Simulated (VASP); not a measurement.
# SbSe (I4/mmm) in VASP: single point with PBEsol

Aim: the single point of SbSe with PBEsol.

Everything below comes from runs of VASP 6.6.1. Logs are shortened: lines on timing, memory, paths and dates and some standing lists are left out, and cuts for length are marked.

## (1) The cell of the first run

It takes space group I4/mmm (No. 139, tetragonal). Conventional cell: a = 4.146 Å, b = 4.146 Å, c = 6.723 Å, α = 90.00°, β = 90.00°, γ = 90.00°. Within 3.9 Å of Sb (site symmetry 4/mmm) lie 6 Se at 2.93 to 3.36 Å. Se (site symmetry 4/mmm) has 6 Sb at 2.93 to 3.36 Å within 3.9 Å.

## (2) Single point, PBEsol

Input file POSCAR:

```
SbSe
1.0
    0.0000000000      4.1460010000      0.0000000000
    4.1460010000      0.0000000000      0.0000000000
    2.0730010000      2.0730010000     -3.3615480000
Sb Se
1 1
Direct
    0.0000000000      0.0000000000      0.0000000000
    0.5000000000      0.5000000000      0.0000000000
```

Input file INCAR.step1:

```
SYSTEM = SbSe
PREC = Accurate
ENCUT = 400
EDIFF = 1E-6
ISMEAR = 0
SIGMA = 0.1504
LREAL = .False.
LASPH = .True.
NELM = 120
ALGO = Normal
ISIF = 2
LWAVE = .False.
LCHARG = .True.
GGA = PS
NBANDS = 12
GGA_COMPAT = .False.
NEDOS = 2001
LORBIT = 11
```

Input file KPOINTS.step1:

```
regular mesh
0
Gamma
  10 10 10
  0 0 0
```

Input file INCAR.step2:

```
SYSTEM = SbSe
PREC = Accurate
ENCUT = 400
EDIFF = 1E-6
ISMEAR = -5
SIGMA = 0.1504
LREAL = .False.
LASPH = .True.
NELM = 120
ALGO = Normal
ISIF = 2
LWAVE = .False.
LCHARG = .False.
GGA = PS
LORBIT = 11
NEDOS = 1001
ICHARG = 11
GGA_COMPAT = .False.
```

Input file KPOINTS.step2:

```
regular mesh
0
Gamma
  15 15 15
  0 0 0
```

Potentials or basis: VASP PAW PBE potentials, release 64 (Sb, Se).

The run is started by

```bash
cat potpaw_PBE.64/Sb/POTCAR potpaw_PBE.64/Se/POTCAR > POTCAR
cp INCAR.step1 INCAR
cp KPOINTS.step1 KPOINTS
mpirun -np 1 vasp_std > vasp.out
cp INCAR.step2 INCAR
cp KPOINTS.step2 KPOINTS
mpirun -np 1 vasp_std > vasp.out
```

OUTCAR:

```text
SYSTEM = SbSe
   PREC = Accurate
   ENCUT = 400
   EDIFF = 1E-6
   ISMEAR = -5
   LREAL = .False.
   LASPH = .True.
   NELM = 120
   ISIF = 2
   GGA = PS
   LORBIT = 11
   ICHARG = 11

 ion  position               nearest neighbor table
   1  0.000  0.000  0.000-   2 2.93   2 2.93   2 2.93   2 2.93
   2  0.500  0.500  0.000-   1 2.93   1 2.93   1 2.93   1 2.93

  LATTYP: Found a body centered tetragonal cell.
 ALAT       =     4.1460010000
 C/A-ratio  =     1.6215857160

  Lattice vectors:

 A1 = (  -2.0730010000,   2.0730000000,   3.3615480000)
 A2 = (   2.0730000000,  -2.0730010000,   3.3615480000)
 A3 = (   2.0730010000,   2.0730010000,  -3.3615480000)

Analysis of symmetry for initial positions (statically):
=====================================================================
 Subroutine PRICEL returns:
 Original cell was already a primitive cell.

 Routine SETGRP: Setting up the symmetry group for a
 body centered tetragonal supercell.

 Subroutine GETGRP returns: Found 16 space group operations
 (whereof 16 operations were pure point group operations)
 out of a pool of 16 trial point group operations.

The static configuration has the point symmetry D_4h.

Analysis of symmetry for dynamics (positions and initial velocities):
=====================================================================
 Subroutine PRICEL returns:
 Original cell was already a primitive cell.

 Routine SETGRP: Setting up the symmetry group for a
 body centered tetragonal supercell.

 Subroutine GETGRP returns: Found 16 space group operations
 (whereof 16 operations were pure point group operations)
 out of a pool of 16 trial point group operations.

The dynamic configuration has the point symmetry D_4h.

 Subroutine INISYM returns: Found 16 space group operations
 (whereof 16 operations are pure point group operations),
 and found     1 'primitive' translations

----------------------------------------------------------------------------------------

                                     Primitive cell

  volume of cell :      57.7827

  direct lattice vectors                    reciprocal lattice vectors
     0.000000000  4.146001000  0.000000000     0.000000000  0.241196276  0.148741033
     4.146001000  0.000000000  0.000000000     0.241196276  0.000000000  0.148741033
     2.073001000  2.073001000 -3.361548000     0.000000000  0.000000000 -0.297481993

  length of vectors
     4.146001000  4.146001000  4.460344297     0.283371731  0.283371731  0.297481993

  position of ions in fractional coordinates (direct lattice)
[... 95 lines left out ...]
   EFERMI =   0.00;   METHOD = LEGACY
   ISMEAR =    -5;   SIGMA  =   0.15  broadening in eV -4-tet -1-fermi 0-gaus
   EFERMI_NEDOS =   21; number of points for ismear=-14 and -15
   IALGO  =     38    algorithm
   IMIX   =      4    mixing-type and parameters
     AMIX     =   0.40;   BMIX     =  1.00
     AMIX_MAG =   1.60;   BMIX_MAG =  1.00
  volume/ion in A,a.u.               =      28.89       194.97
  Fermi-wavevector in a.u.,A,eV,Ry     =   0.941759  1.779666 12.067138  0.886910
  Thomas-Fermi vector in A             =   2.069301
   LORBIT       =     11    0 simple, 1 ext, 2 COOP (PROOUT), +10 PAW based schemes
   GGA     = PS    functional components
   LHFCALC =     F    Hartree Fock is set to
   AEXX    =    0.0000 exact exchange contribution
   IVDW    =     0    specifies the selected vdW correction
   LEPSILON=     F    determine dielectric tensor
   LRPA    =     F    only Hartree local field effects (RPA)
 non-spin polarized calculation
 Fermi weights with tetrahedron method with Bloechl corrections
  energy-cutoff  :      400.00
  volume of cell :       57.78
 maximum number of plane-waves:      1064

 number of electron      11.0000000 magnetization

 Free energy of the ion-electron system (eV)
  ---------------------------------------------------
  ext. energy  EPLUGINS =         0.00000000
  ---------------------------------------------------
  free energy    TOTEN  =        -8.30499546 eV

  energy without entropy =       -8.30499546  energy(sigma->0) =       -8.30499546

 E-fermi :   5.1783     XC(G=0):  -9.4512

 val. band max:        5.2058710722   @ k =   0.3333   0.0000   0.0667
 cond. band min:       4.9994319150   @ k =   0.4667   0.0000   0.0667
 fundamental gap:     -0.2064391572
 Fermi energy:         5.1782897576

 k-point     1 :       0.0000    0.0000    0.0000
  band No.  band energies     occupation
      1      -9.2559      2.00000
      2      -2.2782      2.00000
      3       1.8048      2.00000
      4       1.8048      2.00000
      5       3.2706      2.00000
      6       5.8615      0.00000
      7       8.4336      0.00000
      8       8.4336      0.00000
      9       9.5618      0.00000
[... 265 lines left out ...]
 k-point    24 :       0.2000    0.1333    0.0000
  band No.  band energies     occupation
      1      -8.7857      2.00000
      2      -3.4502      2.00000
      3       1.0683      2.00000
      4       2.8202      2.00000
      5       3.4966      2.00000
      6       4.6444      2.01116
      7       5.5358     -0.08729
      8       8.3535      0.00000
      9      10.3344      0.00000

 [... further k-points ...]

------------------------ aborting loop because EDIFF is reached ----------------------------------------

  FORCE on cell =-STRESS in cart. coord.  units (eV):
  Direction    XX          YY          ZZ          XY          YZ          ZX
  --------------------------------------------------------------------------------------
  -------------------------------------------------------------------------------------
  Total       -1.0045473     -1.0045473     -2.9763131     -0.0000000      0.0000004      0.0000004
  in kB      -27.8536986    -27.8536986    -82.5260526     -0.0000000      0.0000123      0.0000123
  external PRESSURE =     -46.0778166 kB  Pullay stress =       0.0000000 kB

 VOLUME and BASIS-vectors are now :
 -----------------------------------------------------------------------------
  energy-cutoff  :      400.00
  volume of cell :       57.78
      direct lattice vectors                 reciprocal lattice vectors
     0.000000000  4.146001000  0.000000000     0.000000000  0.241196276  0.148741033
     4.146001000  0.000000000  0.000000000     0.241196276  0.000000000  0.148741033
     2.073001000  2.073001000 -3.361548000     0.000000000  0.000000000 -0.297481993

 POSITION                                       TOTAL-FORCE (eV/Angst)
 -----------------------------------------------------------------------------------
      0.00000      0.00000      0.00000        -0.000000     -0.000000      0.000000
      2.07300      2.07300      0.00000         0.000000      0.000000      0.000000
 -----------------------------------------------------------------------------------
    total drift:                                0.000000      0.000000      0.000000

  FREE ENERGIE OF THE ION-ELECTRON SYSTEM (eV)
  ---------------------------------------------------
  free  energy   TOTEN  =        -8.3049954554 eV

  energy  without entropy=       -8.3049954554  energy(sigma->0) =       -8.30499546

 total charge

# of ion       s       p       d       tot
------------------------------------------
    1        1.280   0.955   0.033   2.267
    2        1.513   2.167   0.033   3.714
--------------------------------------------------
tot          2.793   3.122   0.066   5.981
```

OSZICAR.step1:

```text
N       E                     dE             d eps       ncg     rms          rms(c)
DAV:   1     0.310257763366E+02    0.31026E+02   -0.32598E+03  2448   0.537E+02
DAV:   2    -0.618137952929E+01   -0.37207E+02   -0.35652E+02  3348   0.111E+02
DAV:   3    -0.837630110431E+01   -0.21949E+01   -0.21668E+01  3028   0.279E+01
DAV:   4    -0.839364039821E+01   -0.17339E-01   -0.17328E-01  2844   0.301E+00
DAV:   5    -0.839380329902E+01   -0.16290E-03   -0.16290E-03  3020   0.302E-01    0.372E+00
DAV:   6    -0.830436529532E+01    0.89438E-01   -0.40941E-01  2676   0.207E+00    0.216E+00
DAV:   7    -0.830434908959E+01    0.16206E-04   -0.24563E-02  3000   0.809E-01    0.931E-01
DAV:   8    -0.830410811267E+01    0.24098E-03   -0.28598E-03  2728   0.268E-01    0.116E-01
DAV:   9    -0.830410600740E+01    0.21053E-05   -0.46973E-04  2932   0.916E-02    0.424E-02
DAV:  10    -0.830411186669E+01   -0.58593E-05   -0.46810E-05  2708   0.397E-02    0.619E-03
DAV:  11    -0.830411209432E+01   -0.22763E-06   -0.14754E-06  2692   0.880E-03
   1 F= -.83041121E+01 E0= -.82933743E+01  d E =-.214755E-01
```

It took 77 s on 1 thread of Intel Xeon 8481C, shared host; peak memory 0.25 GiB.

Results:

- Valence electrons inside the program's atomic spheres: Sb 2.27; Se 3.71

Levels at points of the mesh, in eV from the Fermi level:
```
           k point  band 3  band 4  band 5  band 6  band 7  band 8
(0.00, 0.00, 0.00)   -3.37   -3.37   -1.91    0.68    3.26    3.26
```

Caveat: the PAW data sets were made with another functional, which shifts forces and pressure a little; spin-orbit coupling is left out, which moves the levels of the heavy elements; this functional lacks dispersion, which binds layers or chains, so the pressure and a relaxed spacing across them are unreliable; an odd number of electrons without spin polarisation forces a metal; a magnetic or distorted state may lie lower.
